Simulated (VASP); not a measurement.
# MoS2 (P6_3/mmc) in VASP: a series of runs

Runs on MoS2. Level: r2SCAN+D3(BJ). Tasks: single point.

All numbers are computed with VASP 6.6.1; they aren't measurements. Logs are shortened: lines on timing, memory, paths and dates and some standing lists are left out, and cuts for length are marked.

### 1 The cell of the first run

The structure is hexagonal, space group P6_3/mmc (No. 194). The conventional cell has a = 3.186 Å, b = 3.186 Å, c = 12.945 Å, α = 90.00°, β = 90.00°, γ = 120.00°. Within 3.2 Å of Mo (site symmetry -6m2) lie 6 S at 2.41 Å and 6 Mo at 3.19 Å. S (site symmetry 3m) has 3 Mo at 2.41 Å and 7 S at 3.10 to 3.19 Å within 3.2 Å.

### 2 Single point, r2SCAN+D3(BJ) (18.97 Å³/atom)

POSCAR reads:

```
MoS2
1.0
    3.1860425729      0.0000000000      0.0000000000
   -1.5930212865      2.7591938056      0.0000000000
    0.0000000000      0.0000000000     12.9449777048
Mo S
2 4
Direct
    0.3333333333      0.6666666667      0.2500000000
    0.6666666667      0.3333333333      0.7500000000
    0.3333333333      0.6666666667      0.6300912303
    0.6666666667      0.3333333333      0.1300912303
    0.3333333333      0.6666666667      0.8699087697
    0.6666666667      0.3333333333      0.3699087697
```

INCAR.step1 reads:

```
ALGO     = Normal         # electronic algorithm
EDIFF    = 1E-4           # SCF threshold, eV
ENCUT    = 520            # plane-wave cutoff, eV
GGA      = PE             # functional
ISMEAR   = 0              # smearing method
LASPH    = True           # aspherical terms in the spheres
LCHARG   = False          # write CHGCAR
LREAL    = False          # projectors in reciprocal space
LWAVE    = True           # write WAVECAR
NBANDS   = 35             # bands
NELM     = 80             # most SCF steps
PREC     = Accurate       # precision mode
SIGMA    = 0.02           # smearing width, eV
```

INCAR.step2 reads:

```
ALGO     = Normal         # electronic algorithm
EDIFF    = 1E-6           # SCF threshold, eV
ENCUT    = 520            # plane-wave cutoff, eV
ISIF     = 2              # what is computed and relaxed
ISMEAR   = 0              # smearing method
ISTART   = 1            
IVDW     = 12             # dispersion correction
LASPH    = True           # aspherical terms in the spheres
LCHARG   = False          # write CHGCAR
LMIXTAU  = True         
LREAL    = False          # projectors in reciprocal space
LWAVE    = False          # write WAVECAR
METAGGA  = R2SCAN         # meta-GGA
NBANDS   = 35             # bands
NELM     = 80             # most SCF steps
PREC     = Accurate       # precision mode
SIGMA    = 0.02           # smearing width, eV
VDW_A1   = 0.49484001   
VDW_A2   = 5.73083694   
VDW_S6   = 1.0          
VDW_S8   = 0.78981345
```

KPOINTS reads:

```
k-points
0
Gamma
  12 12 4
```

Potentials or basis: VASP PAW PBE potentials, release 64 (Mo_sv, S).

Command:

```console
$ cat potpaw_PBE.64/Mo_sv/POTCAR potpaw_PBE.64/S/POTCAR > POTCAR
$ cp INCAR.step1 INCAR
$ mpirun -np 1 vasp_std > vasp.out
$ cp INCAR.step2 INCAR
$ mpirun -np 1 vasp_std > vasp.out
```

OUTCAR:

```text
EDIFF = 1E-6
   ENCUT = 520
   ISIF = 2
   ISMEAR = 0
   ISTART = 1
   IVDW = 12
   LASPH = True
   LREAL = False
   METAGGA = R2SCAN
   NELM = 80
   PREC = Accurate
 IVDW          = 12

 ion  position               nearest neighbor table
   1  0.333  0.667  0.250-   4 2.41   6 2.41   4 2.41   6 2.41   4 2.41   6 2.41
   2  0.667  0.333  0.750-   3 2.41   5 2.41   3 2.41   5 2.41   3 2.41   5 2.41
   3  0.333  0.667  0.630-   2 2.41   2 2.41   2 2.41
   4  0.667  0.333  0.130-   1 2.41   1 2.41   1 2.41
   5  0.333  0.667  0.870-   2 2.41   2 2.41   2 2.41
   6  0.667  0.333  0.370-   1 2.41   1 2.41   1 2.41

  LATTYP: Found a hexagonal cell.
 ALAT       =     3.1860425729
 C/A-ratio  =     4.0630272222

  Lattice vectors:

 A1 = (   3.1860425729,   0.0000000000,   0.0000000000)
 A2 = (  -1.5930212865,   2.7591938056,   0.0000000000)
 A3 = (   0.0000000000,   0.0000000000,  12.9449777048)

Analysis of symmetry for initial positions (statically):
=====================================================================
 Subroutine PRICEL returns:
 Original cell was already a primitive cell.

 Routine SETGRP: Setting up the symmetry group for a
 hexagonal supercell.

 Subroutine GETGRP returns: Found 24 space group operations
 (whereof 12 operations were pure point group operations)
 out of a pool of 24 trial point group operations.

The static configuration has the point symmetry D_3d.
 The point group associated with its full space group is D_6h.

Analysis of symmetry for dynamics (positions and initial velocities):
=====================================================================
 Subroutine PRICEL returns:
 Original cell was already a primitive cell.

 Routine SETGRP: Setting up the symmetry group for a
 hexagonal supercell.

 Subroutine GETGRP returns: Found 24 space group operations
 (whereof 12 operations were pure point group operations)
 out of a pool of 24 trial point group operations.

The dynamic configuration has the point symmetry D_3d.
 The point group associated with its full space group is D_6h.

 Subroutine INISYM returns: Found 24 space group operations
 (whereof 12 operations are pure point group operations),
 and found     1 'primitive' translations

----------------------------------------------------------------------------------------

                                     Primitive cell

  volume of cell :     113.7981

  direct lattice vectors                    reciprocal lattice vectors
     3.186042573  0.000000000  0.000000000     0.313869001  0.181212352  0.000000000
    -1.593021286  2.759193806  0.000000000     0.000000000  0.362424705  0.000000000
     0.000000000  0.000000000 12.944977705     0.000000000  0.000000000  0.077250036

  length of vectors
     3.186042573  3.186042573 12.944977705     0.362424705  0.362424705  0.077250036

  position of ions in fractional coordinates (direct lattice)
     0.333333333  0.666666667  0.250000000
     0.666666667  0.333333333  0.750000000
     0.333333333  0.666666667  0.630091230
     0.666666667  0.333333333  0.130091230
     0.333333333  0.666666667  0.869908770
     0.666666667  0.333333333  0.369908770

  ion indices of the primitive-cell ions
   primitive index   ion index
                 1           1
                 2           2
                 3           3
                 4           4
                 5           5
                 6           6

----------------------------------------------------------------------------------------

 KPOINTS: k-points

Automatic generation of k-mesh.
 Grid dimensions read from file:
 generate k-points for:   12   12    4

 Generating k-lattice:

  Cartesian coordinates                     Fractional coordinates (reciprocal lattice)
     0.026155750  0.015101029  0.000000000     0.083333333 -0.000000000  0.000000000
     0.000000000  0.030202059  0.000000000     0.000000000  0.083333333  0.000000000
     0.000000000  0.000000000  0.019312509     0.000000000  0.000000000  0.250000000

  Length of vectors
     0.030202059  0.030202059  0.019312509

  Shift w.r.t. Gamma in fractional coordinates (k-lattice)
     0.000000000  0.000000000  0.000000000

 Subroutine IBZKPT returns following result:
 ===========================================

 Found     57 irreducible k-points:

 Following reciprocal coordinates:
            Coordinates               Weight
  0.000000  0.000000  0.000000      1.000000
  0.083333  0.000000  0.000000      6.000000
  0.166667  0.000000  0.000000      6.000000
  0.250000  0.000000  0.000000      6.000000
  0.333333 -0.000000  0.000000      6.000000
  0.416667  0.000000  0.000000      6.000000
[... 16 lines left out ...]
  0.250000  0.000000  0.250000     12.000000
  0.333333 -0.000000  0.250000     12.000000
 [... further k-points ...]
   k-points           NKPTS =     57   k-points in BZ     NKDIM =     57   number of bands    NBANDS=     35
   number of dos      NEDOS =    301   number of ions     NIONS =      6
   total plane-waves  NPLWV =  55296
   dimension x,y,z NGX =    24 NGY =   24 NGZ =   96
   dimension x,y,z NGXF=    48 NGYF=   48 NGZF=  192
   ions per type =               2   4
   NGX,Y,Z   is equivalent  to a cutoff of  12.52, 12.52, 12.33 a.u.
   NGXF,Y,Z  is equivalent  to a cutoff of  25.05, 25.05, 24.66 a.u.
 SYSTEM =  unknown system
   PREC   = accura    normal or accurate (medium, high low for compatibility)
   ISTART =      1    job   : 0-new  1-cont  2-samecut
   ICHARG =      0    charge: 1-file 2-atom 10-const
   ISPIN  =      1    spin polarized calculation?
   LNONCOLLINEAR =      F non collinear calculations
   LSORBIT =      F    spin-orbit coupling
   LASPH  =      T    aspherical Exc in radial PAW
   ENCUT  =  520.0 eV  38.22 Ry    6.18 a.u.   5.92  5.92 24.07*2*pi/ulx,y,z
   NELM   =     80;   NELMIN=  2; NELMDL=  0     # of ELM steps
   EDIFF  = 0.1E-05   stopping-criterion for ELM
   LREAL  =      F    real-space projection
[... 7 lines left out ...]
   TEBEG  =    0.0;   TEEND  =   0.0 temperature during run
   PSTRESS=    0.0 pullay stress
   NELECT =      52.0000    total number of electrons
   NUPDOWN=      -1.0000    fix difference up-down
   EMIN   =  10.00;   EMAX   =-10.00  energy-range for DOS
   EFERMI =   0.00;   METHOD = LEGACY
   ISMEAR =     0;   SIGMA  =   0.02  broadening in eV -4-tet -1-fermi 0-gaus
   EFERMI_NEDOS =   21; number of points for ismear=-14 and -15
   IALGO  =     38    algorithm
   IMIX   =      4    mixing-type and parameters
     AMIX     =   0.40;   BMIX     =  1.00
     AMIX_MAG =   1.60;   BMIX_MAG =  1.00
  volume/ion in A,a.u.               =      18.97       127.99
  Fermi-wavevector in a.u.,A,eV,Ry     =   1.260949  2.382848 21.633166  1.589993
  Thomas-Fermi vector in A             =   2.394433
   LORBIT       =      0    0 simple, 1 ext, 2 COOP (PROOUT), +10 PAW based schemes
   METAGGA = R2SCAN    functional components
   LHFCALC =     F    Hartree Fock is set to
   AEXX    =    0.0000 exact exchange contribution
   IVDW    =    12    specifies the selected vdW correction
   LEPSILON=     F    determine dielectric tensor
   LRPA    =     F    only Hartree local field effects (RPA)
 non-spin polarized calculation
 Gauss-broadening in eV      SIGMA  =   0.02
  energy-cutoff  :      520.00
  volume of cell :      113.80
 maximum number of plane-waves:      3096
 NGX is ok and might be reduce to    24

 number of electron      51.9999993 magnetization

 Free energy of the ion-electron system (eV)
  ---------------------------------------------------
  ext. energy  EPLUGINS =         0.00000000
  ---------------------------------------------------
  free energy    TOTEN  =       -90.08501531 eV

  energy without entropy =      -90.08501531  energy(sigma->0) =      -90.08501531

 E-fermi :   6.6244     XC(G=0): -11.0596

 val. band max:        6.5119328709   @ k =   0.0000   0.0000   0.0000
 cond. band min:       7.6703039216   @ k =   0.3333   0.3333   0.0000
 fundamental gap:      1.1583710507
 Fermi energy:         6.6243914212

 k-point     1 :       0.0000    0.0000    0.0000
  band No.  band energies     occupation
      1     -56.8751      2.00000
      2     -56.8751      2.00000
      3     -30.2861      2.00000
      4     -30.2861      2.00000
      5     -30.0800      2.00000
      6     -30.0800      2.00000
[... 27 lines left out ...]
     34       9.1661      0.00000
     35      12.5943      0.00000

 k-point     2 :       0.0833    0.0000    0.0000
  band No.  band energies     occupation
      1     -56.8724      2.00000
      2     -56.8724      2.00000
      3     -30.2806      2.00000
      4     -30.2806      2.00000
      5     -30.1072      2.00000
      6     -30.1072      2.00000
[... 27 lines left out ...]
     34       9.0685      0.00000
     35      13.0828      0.00000

 k-point     3 :       0.1667    0.0000    0.0000
  band No.  band energies     occupation
      1     -56.8649      2.00000
      2     -56.8649      2.00000
      3     -30.2657      2.00000
      4     -30.2656      2.00000
      5     -30.1811      2.00000
      6     -30.1811      2.00000
[... 27 lines left out ...]
     34       9.5206      0.00000
     35      14.0465      0.00000
[... 723 lines left out ...]
 k-point    23 :       0.2500    0.0000    0.2500
  band No.  band energies     occupation
      1     -56.8547      2.00000
      2     -56.8547      2.00000
      3     -30.2807      2.00000
      4     -30.2807      2.00000
      5     -30.2452      2.00000
      6     -30.2451      2.00000
[... 27 lines left out ...]
     34       9.9804      0.00000
     35      14.4065      0.00000

 k-point    24 :       0.3333   -0.0000    0.2500
  band No.  band energies     occupation
      1     -56.8444      2.00000
      2     -56.8444      2.00000
      3     -30.3788      2.00000
      4     -30.3788      2.00000
      5     -30.2246      2.00000
      6     -30.2246      2.00000
[... 27 lines left out ...]
     34      10.3305      0.00000
     35      13.8398      0.00000

 [... further k-points ...]

------------------------ aborting loop because EDIFF is reached ----------------------------------------

 Edisp (eV)   -1.12873

 E8    (eV) :    -0.3511

  FORCE on cell =-STRESS in cart. coord.  units (eV):
  Direction    XX          YY          ZZ          XY          YZ          ZX
  --------------------------------------------------------------------------------------
  -------------------------------------------------------------------------------------
  Total      -1.19798    -1.19798    -1.16427     0.00000    -0.00000     0.00000
  in kB     -16.86656   -16.86656   -16.39184     0.00000    -0.00000     0.00000
  external pressure =      -16.71 kB  Pullay stress =        0.00 kB

 VOLUME and BASIS-vectors are now :
 -----------------------------------------------------------------------------
  energy-cutoff  :      520.00
  volume of cell :      113.80
      direct lattice vectors                 reciprocal lattice vectors
     3.186042573  0.000000000  0.000000000     0.313869001  0.181212352  0.000000000
    -1.593021286  2.759193806  0.000000000     0.000000000  0.362424705  0.000000000
     0.000000000  0.000000000 12.944977705     0.000000000  0.000000000  0.077250036

 POSITION                                       TOTAL-FORCE (eV/Angst)
 -----------------------------------------------------------------------------------
     -0.00000      1.83946      3.23624        -0.000000      0.000000      0.000000
      1.59302      0.91973      9.70873         0.000000     -0.000000      0.000000
     -0.00000      1.83946      8.15652         0.000000      0.000000     -0.006061
      1.59302      0.91973      1.68403         0.000000     -0.000000     -0.006061
     -0.00000      1.83946     11.26095         0.000000      0.000000      0.006061
      1.59302      0.91973      4.78846        -0.000000     -0.000000      0.006061
 -----------------------------------------------------------------------------------
    total drift:                                0.000000     -0.000000      0.000000

  FREE ENERGIE OF THE ION-ELECTRON SYSTEM (eV)
  ---------------------------------------------------
  free  energy   TOTEN  =       -91.2137489011 eV

  energy  without entropy=      -91.2137489011  energy(sigma->0) =      -91.21374890
```

Run time: 13 min. Hardware: 1 thread of AMD EPYC 7R13 (Zen 3), shared host; peak memory 0.32 GiB.

What came out:

```
Free energy                : -91.2137 eV
Pressure                   : -1.7 GPa
Largest force              : 0.006 eV/Å
Band gap on the k mesh     : 1.16 eV (least direct gap 1.72 eV)
Dispersion energy per atom : -0.188 eV
```

Forces on the atoms (eV/Å):
```
Mo   0.000  0.000  0.000
Mo   0.000  0.000  0.000
S    0.000  0.000 -0.006
S    0.000  0.000 -0.006
S    0.000  0.000  0.006
S    0.000  0.000  0.006
```

Levels at points of the mesh, in eV from the valence-band top:
```
           k point  band 22  band 23  band 24  band 25  band 26  band 27  band 28  band 29  band 30  band 31
(0.00, 0.00, 0.00)    -2.23    -2.23    -1.52    -0.90     0.00     2.35     2.35     2.36     2.36     2.57
(0.50, 0.00, 0.00)    -2.51    -1.75    -1.66    -1.27    -1.20     1.78     1.80     2.23     2.40     3.33
(0.00, 0.00, 0.50)    -2.24    -2.24    -2.24    -0.28    -0.28     2.35     2.35     2.35     2.35     2.61
(0.50, 0.00, 0.50)    -2.58    -1.71    -1.71    -1.23    -1.23     1.79     1.79     2.32     2.32     3.61
```

Caveat: the PAW data sets were made with another functional, which shifts forces and pressure a little. A k mesh can miss the band edges.

### 3 Single point, r2SCAN+D3(BJ) (19.68 Å³/atom)

This run uses another cell than the first one, of 19.68 Å³/atom.

POSCAR reads:

```
MoS2
1.0
    3.1885196022      0.0000000000      0.0000000000
   -1.5942598011      2.7613389759      0.0000000000
    0.0000000000      0.0000000000     13.4126037242
Mo S
2 4
Direct
    0.3333333333      0.6666666667      0.2500000000
    0.6666666667      0.3333333333      0.7500000000
    0.3333333333      0.6666666667      0.6342602209
    0.6666666667      0.3333333333      0.1342602209
    0.3333333333      0.6666666667      0.8657397791
    0.6666666667      0.3333333333      0.3657397791
```

INCAR.step1 reads:

```
SYSTEM = MoS2
  PREC = Accurate
  ENCUT = 520
  ISMEAR = 0
  SIGMA = 0.02
  LREAL = .FALSE.
  LASPH = .TRUE.
  NELM = 100
  NBANDS = 35
  GGA = PE
  ALGO = Normal
  EDIFF = 1E-4
  LWAVE = .TRUE.
  LCHARG = .FALSE.
```

INCAR.step2 reads:

```
SYSTEM = MoS2
  PREC = Accurate
  ENCUT = 520
  EDIFF = 1E-7
  ISMEAR = 0
  SIGMA = 0.02
  LREAL = .FALSE.
  LASPH = .TRUE.
  NELM = 100
  ALGO = Normal
  ISIF = 2
  LWAVE = .FALSE.
  LCHARG = .FALSE.
  METAGGA = R2SCAN
  LMIXTAU = .TRUE.
  IVDW = 12
  VDW_S6 = 1.0
  VDW_S8 = 0.78981345
  VDW_A1 = 0.49484001
  VDW_A2 = 5.73083694
  NBANDS = 35
  ISTART = 1
```

KPOINTS reads:

```
regular mesh
0
G
  12 12 4
  0 0 0
```

Potentials or basis: VASP PAW PBE potentials, release 64 (Mo_sv, S).

Command:

```console
$ cat potpaw_PBE.64/Mo_sv/POTCAR potpaw_PBE.64/S/POTCAR > POTCAR
$ cp INCAR.step1 INCAR
$ mpirun -np 1 vasp_std > vasp.out
$ cp INCAR.step2 INCAR
$ mpirun -np 1 vasp_std > vasp.out
```

Run time: 16 min. Hardware: 1 thread of AMD EPYC 7R13 (Zen 3), shared host; peak memory 0.33 GiB.

It converged, with:

```yaml
Free_energy: -91.1643 eV
Pressure: -1.9 GPa
Largest_force: 0.007 eV/Å
Band_gap_on_the_k_mesh: 1.25 eV (least direct gap 1.73 eV)
Dispersion_energy_per_atom: -0.181 eV
```

Forces in eV/Å, atoms in the order of the input:
```
Mo   0.000  0.000  0.000
Mo   0.000  0.000  0.000
S    0.000  0.000 -0.007
S    0.000  0.000 -0.007
S    0.000  0.000  0.007
S    0.000  0.000  0.007
```

Stress tensor (GPa, compression positive):
```
-1.88  0.00  0.00
 0.00 -1.88  0.00
 0.00  0.00 -1.98
```

Levels at points of the mesh, in eV from the valence-band top:
```csv
k point,band 23,band 24,band 25,band 26,band 27,band 28,band 29,band 30
"(0.00, 0.00, 0.00)",-2.13,-1.63,-0.74,0.00,2.45,2.45,2.46,2.46
"(0.50, 0.00, 0.00)",-1.63,-1.57,-1.14,-1.11,1.88,1.89,2.35,2.47
"(0.00, 0.00, 0.50)",-2.14,-2.14,-0.26,-0.26,2.45,2.45,2.45,2.45
"(0.50, 0.00, 0.50)",-1.60,-1.60,-1.12,-1.12,1.88,1.88,2.41,2.41
```

Caveat: the PAW data sets were made with another functional, which shifts forces and pressure a little. A k mesh can miss the band edges.
